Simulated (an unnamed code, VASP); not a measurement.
## Two plane-wave programs on Lu

The input INCAR:

```
PREC     = Accurate       # precision mode
ENCUT    = 520            # plane-wave cutoff, eV
EDIFF    = 1E-6           # SCF threshold, eV
ISMEAR   = -1             # smearing method
SIGMA    = 0.1            # smearing width, eV
LREAL    = False          # projectors in reciprocal space
LASPH    = True           # aspherical terms in the spheres
NELM     = 80             # most SCF steps
ALGO     = Normal         # electronic algorithm
ISIF     = 2              # what is computed and relaxed
LWAVE    = False          # write WAVECAR
LCHARG   = False          # write CHGCAR
GGA      = CA             # functional
NBANDS   = 32             # bands
```

File KPOINTS:

```
regular mesh
0
Gamma
  9 9 5
```

File POSCAR:

```
Lu
1.0
    3.3823924653      0.0000000000      0.0000000000
   -1.6911962327      2.9292378005      0.0000000000
    0.0000000000      0.0000000000      5.2524129119
Lu
2
Direct
    0.3333333333      0.6666666667      0.2500000000
    0.6666666667      0.3333333333      0.7500000000
```

Input for the unnamed code:

```yaml
crystal:
  lattice:
    - [3.3823924653, 0.0, 0.0]
    - [-1.6911962327, 2.9292378005, 0.0]
    - [0.0, 0.0, 5.2524129119]
  atoms:
    - { symbol: Lu, position: [0.3333333333, 0.6666666667, 0.25] }
    - { symbol: Lu, position: [0.6666666667, 0.3333333333, 0.75] }
hamiltonian:
  xc: lda
  pseudopotentials:
    kind: paw
    paw:
      Lu: "pseudopotentials/Lu.paw"
basis:
  ecutwfc: 420
  fft_grid_basis: typed
kpoints:
  mp_grid: { grid: [9, 9, 5], shift: [0, 0, 0] }
magnetization:
  spin_polarized: false
scf:
  occupations: { method: fermi_dirac, width: 0.1 }
  lower_state_search: "off"
output:
  stress: true
```

Alike in both runs: task single point; functional LDA; k mesh 9 × 9 × 5; occupations fermi-dirac, width 0.1 eV; no spin polarisation.

```csv
,VASP,unnamed code
version,VASP 6.6.1,unnamed code
potentials or method,"VASP PAW PBE potentials, release 64 (Lu)","plane waves (420 eV) with PAW, scalar-relativistic"
plane-wave cutoff (eV),520,420
valence electrons in the cell,50,50
```

```tsv
	VASP	unnamed code	unnamed code less VASP
pressure (GPa)	0.3	0.0	-0.23
traceless stress, the component that is largest in VASP (GPa)	0.21	0.17	-0.039
```

VASP's potentials were made for PBE, not for LDA, and the unnamed code warns of the same on its side. LDA's correlation is that of Perdew and Zunger in VASP and of Perdew and Wang (1992) in the unnamed code.

Spin-orbit coupling is off throughout.

Cost of the runs:

|  | unnamed code | VASP |
| --- | --- | --- |
| wall time | 0.8 s | not given |
| run on | 2 threads | 1 core |
| processor | AMD EPYC 9R45 (Zen 5) | Intel Xeon Platinum 8488C (Sapphire Rapids) |
| launch command | `dft run input.yaml --threads 2 --pin off --max-ram 5120MiB --backend cpu --events-out ev --progress --plain --runs-dir out` | `mpirun -np 1 vasp_std > vasp.out` |

Each time is that of a single run on a host shared with other jobs, which can slow it. A run may also have computed things that aren't shown. The unnamed code was a development build. These times show the scale of the cost.
